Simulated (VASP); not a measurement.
# ScF6 (C2/m) in VASP: single point with PBE

Aim: the single point of ScF6 with PBE.

Everything below comes from runs of VASP 6.6.1. Logs are shortened: lines on timing, memory, paths and dates and some standing lists are left out, and cuts for length are marked.

## Step 1: The cell of the first run

Symmetry: C2/m, No. 12, monoclinic system. Conventional cell: a = 5.548 Å, b = 8.627 Å, c = 4.062 Å, α = 90.00°, β = 110.20°, γ = 90.00°. Within 2.7 Å of Sc (site symmetry 2/m) lie 6 F at 2.03 to 2.10 Å. Within 2.9 Å of F (site symmetry 2/m) lie 6 F at 2.01 to 2.77 Å and 2 Sc at 2.82 Å. Within 2.6 Å of F (site symmetry 1) lie 2 F at 1.95 to 2.01 Å and 1 Sc at 2.10 Å. Within 3.0 Å of F (site symmetry 2/m) lie 2 Sc at 2.03 Å and 10 F at 2.77 to 2.96 Å.

The cell was generated, and may not be a known phase.

## Step 2: Single point, PBE

File INCAR:

```
  ALGO = Normal
  EDIFF = 1E-6
  ENCUT = 600
  GGA = PE
  GGA_COMPAT = False
  ISIF = 2
  ISMEAR = 0
  LASPH = True
  LCHARG = False
  LREAL = False
  LWAVE = False
  NBANDS = 36
  NELM = 120
  PREC = Accurate
  SIGMA = 0.2
```

File KPOINTS:

```
k-points
0
Gamma
  4 4 3
```

File POSCAR:

```
ScF6
1.0
    2.7631376248     -4.3135092668     -0.2472196363
    2.7631376248      4.3135092668     -0.2472196363
   -1.0574608314      0.0000000000      3.9216655700
Sc F
1 6
Direct
    0.0000000000      0.0000000000      0.0000000000
    0.5000000000      0.5000000000      0.5000000000
    0.5374503230      0.8600083976      0.8420613215
    0.1399916024      0.4625496770      0.1579386785
    0.4625496770      0.1399916024      0.1579386785
    0.8600083976      0.5374503230      0.8420613215
    0.0000000000      0.0000000000      0.5000000000
```

Potentials or basis: VASP PAW PBE potentials, release 64 (Sc_sv, F).

Started as:

```bash
$ cat potpaw_PBE.64/Sc_sv/POTCAR potpaw_PBE.64/F/POTCAR > POTCAR
$ mpirun -np 1 vasp_std > vasp.out
```

OUTCAR:

```text
EDIFF = 1E-6
   ENCUT = 600
   GGA = PE
   ISIF = 2
   ISMEAR = 0
   LASPH = True
   LREAL = False
   NELM = 120
   PREC = Accurate

 ion  position               nearest neighbor table
   1  0.000  0.000  0.000-   7 2.03   7 2.03   5 2.10   6 2.10   3 2.10   4 2.10
   2  0.500  0.500  0.500-
   3  0.537  0.860  0.842-   1 2.10
   4  0.140  0.463  0.158-   1 2.10
   5  0.463  0.140  0.158-   1 2.10
   6  0.860  0.537  0.842-   1 2.10
   7  0.000  0.000  0.500-   1 2.03   1 2.03

  LATTYP: Found a base centered monoclinic cell.
 ALAT       =     5.5483500546
 B/A-ratio  =     1.5548800001
 C/A-ratio  =     0.7320616226
 COS(beta)  =    -0.3453528458

  Lattice vectors:

 A1 = (   2.7631376248,  -4.3135092668,  -0.2472196363)
 A2 = (   2.7631376248,   4.3135092668,  -0.2472196363)
 A3 = (  -1.0574608314,   0.0000000000,   3.9216655700)

Analysis of symmetry for initial positions (statically):
=====================================================================
 Subroutine PRICEL returns:
 Original cell was already a primitive cell.

 Routine SETGRP: Setting up the symmetry group for a
 base centered monoclinic supercell.

 Subroutine GETGRP returns: Found  4 space group operations
 (whereof  4 operations were pure point group operations)
 out of a pool of  4 trial point group operations.

The static configuration has the point symmetry C_2h.

Analysis of symmetry for dynamics (positions and initial velocities):
=====================================================================
 Subroutine PRICEL returns:
 Original cell was already a primitive cell.

 Routine SETGRP: Setting up the symmetry group for a
 base centered monoclinic supercell.

 Subroutine GETGRP returns: Found  4 space group operations
 (whereof  4 operations were pure point group operations)
 out of a pool of  4 trial point group operations.

The dynamic configuration has the point symmetry C_2h.

 Subroutine INISYM returns: Found  4 space group operations
 (whereof  4 operations are pure point group operations),
 and found     1 'primitive' translations

----------------------------------------------------------------------------------------

                                     Primitive cell

  volume of cell :      91.2279

  direct lattice vectors                    reciprocal lattice vectors
     2.763137625 -4.313509267 -0.247219636     0.185427210 -0.115914901  0.049999677
     2.763137625  4.313509267 -0.247219636     0.185427210  0.115914901  0.049999677
    -1.057460831  0.000000000  3.921665570     0.023378458  0.000000000  0.261297601

  length of vectors
     5.128587454  5.128587454  4.061734144     0.224320045  0.224320045  0.262341359

  position of ions in fractional coordinates (direct lattice)
     0.000000000  0.000000000  0.000000000
     0.500000000  0.500000000  0.500000000
     0.537450323  0.860008398  0.842061321
     0.139991602  0.462549677  0.157938679
     0.462549677  0.139991602  0.157938679
     0.860008398  0.537450323  0.842061321
     0.000000000  0.000000000  0.500000000

  ion indices of the primitive-cell ions
   primitive index   ion index
                 1           1
                 2           2
                 3           3
                 4           4
                 5           5
                 6           6
                 7           7

----------------------------------------------------------------------------------------

 KPOINTS: k-points

Automatic generation of k-mesh.
 Grid dimensions read from file:
 generate k-points for:    4    4    3

 Generating k-lattice:

  Cartesian coordinates                     Fractional coordinates (reciprocal lattice)
     0.046356803 -0.028978725  0.012499919     0.250000000 -0.000000000  0.000000000
     0.046356803  0.028978725  0.012499919    -0.000000000  0.250000000  0.000000000
     0.007792819  0.000000000  0.087099200     0.000000000  0.000000000  0.333333333

  Length of vectors
     0.056080011  0.056080011  0.087447120

  Shift w.r.t. Gamma in fractional coordinates (k-lattice)
     0.000000000  0.000000000  0.000000000

 Subroutine IBZKPT returns following result:
 ===========================================

 Found     17 irreducible k-points:

 Following reciprocal coordinates:
            Coordinates               Weight
  0.000000  0.000000  0.000000      1.000000
  0.250000 -0.000000  0.000000      4.000000
  0.500000 -0.000000  0.000000      2.000000
  0.250000  0.250000  0.000000      2.000000
  0.500000  0.250000  0.000000      4.000000
 -0.250000  0.250000  0.000000      2.000000
[... 9 lines left out ...]
 -0.250000  0.500000  0.333333      4.000000
 -0.250000 -0.250000  0.333333      2.000000
   k-points           NKPTS =     17   k-points in BZ     NKDIM =     17   number of bands    NBANDS=     36
   number of dos      NEDOS =    301   number of ions     NIONS =      7
   total plane-waves  NPLWV =  56448
   dimension x,y,z NGX =    42 NGY =   42 NGZ =   32
   dimension x,y,z NGXF=    84 NGYF=   84 NGZF=   64
   ions per type =               1   6
   NGX,Y,Z   is equivalent  to a cutoff of  13.61, 13.61, 13.10 a.u.
   NGXF,Y,Z  is equivalent  to a cutoff of  27.23, 27.23, 26.20 a.u.
 SYSTEM =  unknown system
   PREC   = accura    normal or accurate (medium, high low for compatibility)
   ISTART =      0    job   : 0-new  1-cont  2-samecut
   ICHARG =      2    charge: 1-file 2-atom 10-const
   ISPIN  =      1    spin polarized calculation?
   LNONCOLLINEAR =      F non collinear calculations
   LSORBIT =      F    spin-orbit coupling
   LASPH  =      T    aspherical Exc in radial PAW
   ENCUT  =  600.0 eV  44.10 Ry    6.64 a.u.  10.24 10.24  8.11*2*pi/ulx,y,z
   NELM   =    120;   NELMIN=  2; NELMDL= -5     # of ELM steps
   EDIFF  = 0.1E-05   stopping-criterion for ELM
   LREAL  =      F    real-space projection
   EDIFFG = 0.1E-04   stopping-criterion for IOM
   NSW    =      0    number of steps for IOM
   IBRION =     -1    ionic relax: 0-MD 1-quasi-New 2-CG
   NFREE  =      0    steps in history (QN), initial steepest desc. (CG)
   ISIF   =      2    stress and relaxation
   ISYM   =      2    0-nonsym 1-usesym 2-fastsym
   POTIM  = 0.5000    time-step for ionic-motion
   TEBEG  =    0.0;   TEEND  =   0.0 temperature during run
   PSTRESS=    0.0 pullay stress
   NELECT =      53.0000    total number of electrons
   NUPDOWN=      -1.0000    fix difference up-down
   EMIN   =  10.00;   EMAX   =-10.00  energy-range for DOS
   EFERMI =   0.00;   METHOD = LEGACY
   ISMEAR =     0;   SIGMA  =   0.20  broadening in eV -4-tet -1-fermi 0-gaus
   EFERMI_NEDOS =   21; number of points for ismear=-14 and -15
   IALGO  =     38    algorithm
   IMIX   =      4    mixing-type and parameters
     AMIX     =   0.40;   BMIX     =  1.00
     AMIX_MAG =   1.60;   BMIX_MAG =  1.00
  volume/ion in A,a.u.               =      13.03        87.95
  Fermi-wavevector in a.u.,A,eV,Ry     =   1.366021  2.581406 25.388669  1.866015
  Thomas-Fermi vector in A             =   2.492199
   LORBIT       =      0    0 simple, 1 ext, 2 COOP (PROOUT), +10 PAW based schemes
   GGA     = PE    functional components
   LHFCALC =     F    Hartree Fock is set to
   AEXX    =    0.0000 exact exchange contribution
   IVDW    =     0    specifies the selected vdW correction
   LEPSILON=     F    determine dielectric tensor
   LRPA    =     F    only Hartree local field effects (RPA)
 non-spin polarized calculation
 Gauss-broadening in eV      SIGMA  =   0.20
  energy-cutoff  :      600.00
  volume of cell :       91.23
 maximum number of plane-waves:      3058
 NGX is ok and might be reduce to    42

 number of electron      53.0000005 magnetization

 Free energy of the ion-electron system (eV)
  ---------------------------------------------------
  ext. energy  EPLUGINS =         0.00000000
  ---------------------------------------------------
  free energy    TOTEN  =       -30.93298781 eV

  energy without entropy =      -30.89763535  energy(sigma->0) =      -30.91531158

 E-fermi :  -2.1732     XC(G=0):  -9.1373

 val. band max:       -2.2840414242   @ k =   0.2500   0.2500   0.3333
 cond. band min:      -2.0307891074   @ k =   0.0000   0.0000   0.3333
 fundamental gap:      0.2532523167
 Fermi energy:        -2.1731605116

 k-point     1 :       0.0000    0.0000    0.0000
  band No.  band energies     occupation
      1     -50.0303      2.00000
      2     -28.7718      2.00000
      3     -28.7344      2.00000
      4     -28.6222      2.00000
      5     -24.6588      2.00000
      6     -23.6756      2.00000
[... 28 lines left out ...]
     35      11.9353      0.00000
     36      12.1906      0.00000

 k-point     2 :       0.2500   -0.0000    0.0000
  band No.  band energies     occupation
      1     -50.0303      2.00000
      2     -28.7873      2.00000
      3     -28.7410      2.00000
      4     -28.6225      2.00000
      5     -24.4997      2.00000
      6     -23.6879      2.00000
[... 28 lines left out ...]
     35      10.5634      0.00000
     36      11.6341      0.00000

 k-point     3 :       0.5000   -0.0000    0.0000
  band No.  band energies     occupation
      1     -50.0302      2.00000
      2     -28.8044      2.00000
      3     -28.7457      2.00000
      4     -28.6228      2.00000
      5     -24.2521      2.00000
      6     -23.8407      2.00000
[... 28 lines left out ...]
     35       8.7085      0.00000
     36      11.3400      0.00000
[... 469 lines left out ...]
 k-point    16 :      -0.2500    0.5000    0.3333
  band No.  band energies     occupation
      1     -50.0275      2.00000
      2     -28.8741      2.00000
      3     -28.7952      2.00000
      4     -28.7551      2.00000
      5     -24.3194      2.00000
      6     -23.6236      2.00000
[... 28 lines left out ...]
     35       9.8704      0.00000
     36      11.2072      0.00000

 k-point    17 :      -0.2500   -0.2500    0.3333
  band No.  band energies     occupation
      1     -50.0275      2.00000
      2     -28.8720      2.00000
      3     -28.7812      2.00000
      4     -28.7482      2.00000
      5     -24.4864      2.00000
      6     -23.6138      2.00000
[... 28 lines left out ...]
     35      11.3278      0.00000
     36      11.3430      0.00000

------------------------ aborting loop because EDIFF is reached ----------------------------------------

  FORCE on cell =-STRESS in cart. coord.  units (eV):
  Direction    XX          YY          ZZ          XY          YZ          ZX
  --------------------------------------------------------------------------------------
  -------------------------------------------------------------------------------------
  Total        0.0877614      0.2897537     -0.0021414      0.0000000      0.0000000     -0.1446379
  in kB        1.5412967      5.0887572     -0.0376075      0.0000000      0.0000000     -2.5401829
  external PRESSURE =       2.1974822 kB  Pullay stress =       0.0000000 kB

 VOLUME and BASIS-vectors are now :
 -----------------------------------------------------------------------------
  energy-cutoff  :      600.00
  volume of cell :       91.23
      direct lattice vectors                 reciprocal lattice vectors
     2.763137625 -4.313509267 -0.247219636     0.185427210 -0.115914901  0.049999677
     2.763137625  4.313509267 -0.247219636     0.185427210  0.115914901  0.049999677
    -1.057460831  0.000000000  3.921665570     0.023378458  0.000000000  0.261297601

 POSITION                                       TOTAL-FORCE (eV/Angst)
 -----------------------------------------------------------------------------------
      0.00000      0.00000      0.00000         0.000000      0.000000     -0.000000
      2.23441      0.00000      1.71361         0.000000      0.000000     -0.000000
      2.97092      1.39136      2.95680        -0.038486      0.044488      0.017369
      1.49789      1.39136      0.47042         0.038486      0.044488     -0.017369
      1.49789     -1.39136      0.47042         0.038486     -0.044488     -0.017369
      2.97092     -1.39136      2.95680        -0.038486     -0.044488      0.017369
     -0.52873      0.00000      1.96083        -0.000000      0.000000     -0.000000
 -----------------------------------------------------------------------------------
    total drift:                               -0.000000      0.000000      0.000000

  FREE ENERGIE OF THE ION-ELECTRON SYSTEM (eV)
  ---------------------------------------------------
  free  energy   TOTEN  =       -30.9329878104 eV

  energy  without entropy=      -30.8976353471  energy(sigma->0) =      -30.91531158
```

It used 87 s of CPU time on 1 thread of Intel Xeon 8481C (shared host).

Results:

```
Free energy            : -30.9330 eV
Pressure               : 0.2 GPa
Largest force          : 0.061 eV/Å
Band gap on the k mesh : zero (an odd number of electrons rules out a gap without spin polarisation)
```

Forces on the atoms (eV/Å):
```
Sc   0.000  0.000  0.000
F    0.000  0.000  0.000
F   -0.038  0.044  0.017
F    0.038  0.044 -0.017
F    0.038 -0.044 -0.017
F   -0.038 -0.044  0.017
F    0.000  0.000  0.000
```

Caveat: the k points lie up to 0.55 Å⁻¹ apart, too coarse for converged energies and pressures of a metal; an odd number of electrons without spin polarisation forces a metal; a magnetic or distorted state may lie lower.

The gap in the log of VASP goes by the Fermi energy; the results here count the filled bands.